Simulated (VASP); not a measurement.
Write the native input for VASP 6.6.1 that does the following.

| Quantity | Value |
| --- | --- |
| Task | single point |
| Functional | PBE |
| Potentials or basis | VASP PAW PBE potentials, release 64 (Pb_d) |
| Cutoff | 520 eV |
| k mesh | 12 × 12 × 1 |
| Occupations | fermi-dirac, width 0.08 eV |
| Spin | no spin polarisation |
| Dipole correction | yes |
| Further INCAR settings | ALGO = Normal; EDIFF = 1e-07; NBANDS = 43 |

The structure of Pb lies in POSCAR:

```
Pb
1.0
    3.5630884189      0.0000000000      0.0000000000
   -1.7815442094      3.0857250867      0.0000000000
    0.0000000000      0.0000000000     27.6370000000
Pb
5
Direct
    0.8333333333      0.1666666667      0.2958165965
    0.1666666667      0.8333333333      0.3943969012
    0.5000000000      0.5000000000      0.5000000014
    0.8333333333      0.1666666667      0.6056030995
    0.1666666667      0.8333333333      0.7041834014
```

One way to write it, as run:

INCAR

```
SYSTEM = Pb
PREC = Accurate
ENCUT = 520
EDIFF = 1E-7
ISMEAR = -1
SIGMA = 0.08
LREAL = .FALSE.
LASPH = .TRUE.
NELM = 60
ALGO = Normal
ISIF = 2
LWAVE = .FALSE.
LCHARG = .TRUE.
LDIPOL = .TRUE.
IDIPOL = 3
DIPOL = 0.5 0.5 0.500
GGA = PE
LELF = .TRUE.
LVHAR = .TRUE.
LVACPOTAV = .TRUE.
NBANDS = 43
```

KPOINTS

```
regular mesh
0
G
  12 12 1
  0 0 0
```

Potentials or basis: VASP PAW PBE potentials, release 64 (Pb_d).

Command:

```bash
$ cat potpaw_PBE.64/Pb_d/POTCAR > POTCAR
$ mpirun -np 1 vasp_std > vasp.out
```

Results of the run:

The largest force is 0.007 eV/Å and the band gap on the k mesh is zero (bands 35 and 36 overlap by 4.88 eV).

Caveat: spin-orbit coupling is left out, which moves the levels of the heavy elements.

It took 7.5 min on 1 thread of AMD EPYC 7R13 Processor (Zen 3) (shared host), peak memory 0.46 GiB.
